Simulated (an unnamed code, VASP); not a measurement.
**La: VASP beside the unnamed code**

```
La
1.0
     3.81342    0.00000    0.00000
    -1.90671    3.30252    0.00000
     0.00000    0.00000    6.04810
La
2
Direct
  0.33333 0.66667 0.25000
  0.66667 0.33333 0.75000
```

Alike in both runs: functional r2SCAN; k mesh 14 × 14 × 8; occupations fermi-dirac, width 0.08 eV; no spin polarisation.

The unnamed code relaxed the structure, and its values are those at the end. VASP's run is a single point on that final structure, the one shown.

```csv
,VASP,unnamed code
version,VASP 6.6.1,unnamed code
potentials or method,"VASP PAW PBE potentials, release 64 (La)","PAW with the unnamed code's default frozen-core files, scalar-relativistic"
plane-wave cutoff (eV),520,500
valence electrons in the cell,22,22
```

|  | VASP | unnamed code | unnamed code less VASP |
| --- | --- | --- | --- |
| pressure (GPa) | 0.1 | 0.0 | -0.06 |

VASP's potentials were made for PBE, not for r2SCAN.

Spin-orbit coupling is off throughout.

Time and hardware:

|  | VASP | unnamed code |
| --- | --- | --- |
| wall time | not given | 74 s |
| run on | 1 core | 1 thread |
| processor | Intel Xeon Platinum 8488C (Sapphire Rapids) | Arm Neoverse V2 |
| launch command | `mpirun -np 1 vasp_std > vasp.out` | `dft run input.yaml --threads 1 --pin off --max-ram 3072MiB --backend cpu --events-out ev --progress --plain --runs-dir out` |

Each run was timed once on a shared host, so it is rough. The unnamed code's time covers its whole relaxation, of 5 steps. The unnamed code was a development build.
